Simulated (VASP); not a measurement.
# ZnSe in VASP: further runs, part 2 of 2

VASP 6.6.1. The steps go on from the part before.

## Step 3: Single point, PBE+D3(BJ)

The input, INCAR:

```
SYSTEM = ZnSe
ALGO = Normal
DIPOL = 0.5 0.5 0.390
EDIFF = 1E-6
ENCUT = 400
GGA = PE
GGA_COMPAT = .False.
IDIPOL = 3
ISIF = 2
ISMEAR = 0
IVDW = 12
LASPH = .True.
LCHARG = .False.
LDIPOL = .True.
LREAL = .False.
LWAVE = .False.
NBANDS = 26
NELM = 120
NELMDL = -8
PREC = Accurate
SIGMA = 0.05
```

The input, KPOINTS:

```
k-points
0
Gamma
  9 9 1
  0 0 0
```

The input, POSCAR:

```
ZnSe
1.0
    4.0653987219      0.0000000000      0.0000000000
   -2.0326993610      3.5207385697      0.0000000000
    0.0000000000      0.0000000000     18.0124953652
Zn Se
2 2
Direct
    0.3333333333      0.6666666667      0.2640526804
    0.3333333333      0.6666666667      0.5308812117
    0.6666666667      0.3333333333      0.2498265737
    0.6666666667      0.3333333333      0.5166551049
```

Potentials or basis: VASP PAW PBE potentials, release 64 (Zn, Se).

Launch:

```sh
$ cat potpaw_PBE.64/Zn/POTCAR potpaw_PBE.64/Se/POTCAR > POTCAR
$ mpirun -np 1 vasp_std > vasp.out
```

OUTCAR:

```text
SYSTEM = ZnSe
   EDIFF = 1E-6
   ENCUT = 400
   GGA = PE
   ISIF = 2
   ISMEAR = 0
   IVDW = 12
   LASPH = .True.
   LREAL = .False.
   NELM = 120
   NELMDL = -8
   PREC = Accurate
 IVDW          = 12

 ion  position               nearest neighbor table
   1  0.333  0.667  0.264-   3 2.36   3 2.36   3 2.36
   2  0.333  0.667  0.531-   4 2.36   4 2.36   4 2.36
   3  0.667  0.333  0.250-   1 2.36   1 2.36   1 2.36
   4  0.667  0.333  0.517-   2 2.36   2 2.36   2 2.36

  LATTYP: Found a hexagonal cell.
 ALAT       =     4.0653987219
 C/A-ratio  =     4.4306835805

  Lattice vectors:

 A1 = (   4.0653987219,   0.0000000000,   0.0000000000)
 A2 = (  -2.0326993610,   3.5207385697,   0.0000000000)
 A3 = (   0.0000000000,   0.0000000000,  18.0124953652)

Analysis of symmetry for initial positions (statically):
=====================================================================
 Subroutine PRICEL returns:
 Original cell was already a primitive cell.

 Routine SETGRP: Setting up the symmetry group for a
 hexagonal supercell.

 Subroutine GETGRP returns: Found  6 space group operations
 (whereof  6 operations were pure point group operations)
 out of a pool of 24 trial point group operations.

The static configuration has the point symmetry C_3v.

Analysis of symmetry for dynamics (positions and initial velocities):
=====================================================================
 Subroutine PRICEL returns:
 Original cell was already a primitive cell.

 Routine SETGRP: Setting up the symmetry group for a
 hexagonal supercell.

 Subroutine GETGRP returns: Found  6 space group operations
 (whereof  6 operations were pure point group operations)
 out of a pool of 24 trial point group operations.

The dynamic configuration has the point symmetry C_3v.

 Subroutine INISYM returns: Found  6 space group operations
 (whereof  6 operations are pure point group operations),
 and found     1 'primitive' translations

----------------------------------------------------------------------------------------

                                     Primitive cell

  volume of cell :     257.8166

  direct lattice vectors                    reciprocal lattice vectors
     4.065398722  0.000000000  0.000000000     0.245978333  0.142015657  0.000000000
    -2.032699361  3.520738570  0.000000000     0.000000000  0.284031313  0.000000000
     0.000000000  0.000000000 18.012495365     0.000000000  0.000000000  0.055517016

  length of vectors
     4.065398722  4.065398722 18.012495365     0.284031313  0.284031313  0.055517016

  position of ions in fractional coordinates (direct lattice)
     0.333333333  0.666666667  0.264052680
     0.333333333  0.666666667  0.530881212
     0.666666667  0.333333333  0.249826574
     0.666666667  0.333333333  0.516655105

  ion indices of the primitive-cell ions
   primitive index   ion index
                 1           1
                 2           2
                 3           3
                 4           4

----------------------------------------------------------------------------------------

 KPOINTS: k-points
[... 30 lines left out ...]
  0.111111  0.111111  0.000000      6.000000
  0.222222  0.111111  0.000000     12.000000
  0.333333  0.111111  0.000000     12.000000
  0.444444  0.111111  0.000000      6.000000
  0.222222  0.222222  0.000000      6.000000
  0.333333  0.222222  0.000000     12.000000
  0.333333  0.333333  0.000000      2.000000
   k-points           NKPTS =     12   k-points in BZ     NKDIM =     12   number of bands    NBANDS=     26
   number of dos      NEDOS =    301   number of ions     NIONS =      4
   total plane-waves  NPLWV =  94080
   dimension x,y,z NGX =    28 NGY =   28 NGZ =  120
   dimension x,y,z NGXF=    56 NGYF=   56 NGZF=  240
   ions per type =               2   2
   NGX,Y,Z   is equivalent  to a cutoff of  11.45, 11.45, 11.08 a.u.
   NGXF,Y,Z  is equivalent  to a cutoff of  22.90, 22.90, 22.15 a.u.
 SYSTEM =  ZnSe
   PREC   = accura    normal or accurate (medium, high low for compatibility)
   ISTART =      0    job   : 0-new  1-cont  2-samecut
   ICHARG =      2    charge: 1-file 2-atom 10-const
   ISPIN  =      1    spin polarized calculation?
   LNONCOLLINEAR =      F non collinear calculations
   LSORBIT =      F    spin-orbit coupling
   LASPH  =      T    aspherical Exc in radial PAW
   ENCUT  =  400.0 eV  29.40 Ry    5.42 a.u.   6.63  6.63 29.37*2*pi/ulx,y,z
   NELM   =    120;   NELMIN=  2; NELMDL= -8     # of ELM steps
   EDIFF  = 0.1E-05   stopping-criterion for ELM
   LREAL  =      F    real-space projection
   EDIFFG = 0.1E-04   stopping-criterion for IOM
   NSW    =      0    number of steps for IOM
   IBRION =     -1    ionic relax: 0-MD 1-quasi-New 2-CG
   NFREE  =      0    steps in history (QN), initial steepest desc. (CG)
   ISIF   =      2    stress and relaxation
   ISYM   =      2    0-nonsym 1-usesym 2-fastsym
   POTIM  = 0.5000    time-step for ionic-motion
   TEBEG  =    0.0;   TEEND  =   0.0 temperature during run
   PSTRESS=    0.0 pullay stress
   NELECT =      36.0000    total number of electrons
   NUPDOWN=      -1.0000    fix difference up-down
   EMIN   =  10.00;   EMAX   =-10.00  energy-range for DOS
   EFERMI =   0.00;   METHOD = LEGACY
   ISMEAR =     0;   SIGMA  =   0.05  broadening in eV -4-tet -1-fermi 0-gaus
   EFERMI_NEDOS =   21; number of points for ismear=-14 and -15
   IALGO  =     38    algorithm
   IMIX   =      4    mixing-type and parameters
     AMIX     =   0.40;   BMIX     =  1.00
     AMIX_MAG =   1.60;   BMIX_MAG =  1.00
  volume/ion in A,a.u.               =      64.45       434.96
  Fermi-wavevector in a.u.,A,eV,Ry     =   0.849321  1.604985  9.814519  0.721347
  Thomas-Fermi vector in A             =   1.965124
   LORBIT       =      0    0 simple, 1 ext, 2 COOP (PROOUT), +10 PAW based schemes
   GGA     = PE    functional components
   LHFCALC =     F    Hartree Fock is set to
   AEXX    =    0.0000 exact exchange contribution
   IVDW    =    12    specifies the selected vdW correction
   LEPSILON=     F    determine dielectric tensor
   LRPA    =     F    only Hartree local field effects (RPA)
 non-spin polarized calculation
 Gauss-broadening in eV      SIGMA  =   0.05
  energy-cutoff  :      400.00
  volume of cell :      257.82
 maximum number of plane-waves:      4763
 NGX is ok and might be reduce to    28
   NGX = 13   NGY = 13   NGZ = 59

 number of electron      36.0000001 magnetization

 dipolmoment           0.000000      0.000000     -0.084386 electrons x Angstroem

 Free energy of the ion-electron system (eV)
  ---------------------------------------------------
  ext. energy  EPLUGINS =         0.00000000
  ---------------------------------------------------
  free energy    TOTEN  =       -11.08156186 eV

  energy without entropy =      -11.08156186  energy(sigma->0) =      -11.08156186

 E-fermi :  -2.9479     XC(G=0):  -4.2037

 val. band max:       -3.1714341113   @ k =   0.0000   0.0000   0.0000
 cond. band min:      -1.8409586382   @ k =   0.0000   0.0000   0.0000
 fundamental gap:      1.3304754731
 Fermi energy:        -2.9479355217

 k-point     1 :       0.0000    0.0000    0.0000
  band No.  band energies     occupation
      1     -15.9269      2.00000
      2     -15.3967      2.00000
      3     -10.0322      2.00000
      4     -10.0322      2.00000
      5      -9.5943      2.00000
      6      -9.5943      2.00000
[... 337 lines left out ...]
     25       4.4715      0.00000
     26       5.0183      0.00000

------------------------ aborting loop because EDIFF is reached ----------------------------------------

 vacuum level on the upper side and lower side of the slab       (xc-potential included)        -0.662         0.325

 Edisp (eV)   -0.65803

 E8    (eV) :    -0.2804

  FORCE on cell =-STRESS in cart. coord.  units (eV):
  Direction    XX          YY          ZZ          XY          YZ          ZX
  --------------------------------------------------------------------------------------
  -------------------------------------------------------------------------------------
  Total      -0.06841    -0.06841    -0.43002     0.00000    -0.00000    -0.00000
  in kB      -0.42511    -0.42511    -2.67232     0.00000    -0.00000    -0.00000
  external pressure =       -1.17 kB  Pullay stress =        0.00 kB

 VOLUME and BASIS-vectors are now :
 -----------------------------------------------------------------------------
  energy-cutoff  :      400.00
  volume of cell :      257.82
      direct lattice vectors                 reciprocal lattice vectors
     4.065398722  0.000000000  0.000000000     0.245978333  0.142015657  0.000000000
    -2.032699361  3.520738570  0.000000000     0.000000000  0.284031313  0.000000000
     0.000000000  0.000000000 18.012495365     0.000000000  0.000000000  0.055517016

 POSITION                                       TOTAL-FORCE (eV/Angst)
 -----------------------------------------------------------------------------------
     -0.00000      2.34716      4.75625         0.000000      0.000000      0.042899
     -0.00000      2.34716      9.56250         0.000000      0.000000     -0.011690
      2.03270      1.17358      4.50000         0.000000      0.000000      0.018604
      2.03270      1.17358      9.30625        -0.000000      0.000000     -0.049813
 -----------------------------------------------------------------------------------
    total drift:                               -0.000014      0.000008      0.001896

  FREE ENERGIE OF THE ION-ELECTRON SYSTEM (eV)
  ---------------------------------------------------
  free  energy   TOTEN  =       -11.7395879846 eV

  energy  without entropy=      -11.7395879846  energy(sigma->0) =      -11.73958798

 vacuum level on the upper side and lower side of the slab         1.800         2.837
```

OSZICAR:

```text
N       E                     dE             d eps       ncg     rms          rms(c)
DAV:   1     0.197687459734E+03    0.19769E+03   -0.13076E+04   624   0.976E+02
DAV:   2     0.973693185524E+01   -0.18795E+03   -0.18222E+03   720   0.239E+02
DAV:   3    -0.113851465449E+02   -0.21122E+02   -0.21001E+02   710   0.856E+01
[... 16 lines left out ...]
DAV:  20    -0.110815395557E+02   -0.18617E-04   -0.89221E-07   558   0.443E-03    0.117E-03
DAV:  21    -0.110815552479E+02   -0.15692E-04   -0.83265E-07   538   0.459E-03    0.151E-03
DAV:  22    -0.110815586245E+02   -0.33767E-05   -0.24737E-07   556   0.216E-03    0.935E-04
DAV:  23    -0.110815612311E+02   -0.26065E-05   -0.19254E-07   484   0.244E-03    0.522E-04
DAV:  24    -0.110815618647E+02   -0.63359E-06   -0.53223E-08   522   0.243E-03
   1 F= -.11739588E+02 E0= -.11739588E+02  d E =-.147158E-11
```

Run time: 48 s. Hardware: 1 thread of Intel Xeon 6975P-C (Granite Rapids), shared host; peak memory 0.32 GiB.

What came out:

```yaml
Free_energy: -11.7396 eV
Largest_force: 0.050 eV/Å
Band_gap_on_the_k_mesh: 1.33 eV, direct
Dispersion_energy_per_atom: -0.165 eV
```

Forces in eV/Å, atoms in the order of the input:
```
Zn   0.000  0.000  0.043
Zn   0.000  0.000 -0.012
Se   0.000  0.000  0.019
Se   0.000  0.000 -0.050
```

Levels at points of the mesh, in eV from the valence-band top:
| k point | band 15 | band 16 | band 17 | band 18 | band 19 | band 20 | band 21 | band 22 |
| --- | --- | --- | --- | --- | --- | --- | --- | --- |
| (0.00, 0.00, 0.00) | -0.53 | -0.53 | 0.00 | 0.00 | 1.33 | 1.92 | 4.47 | 5.56 |
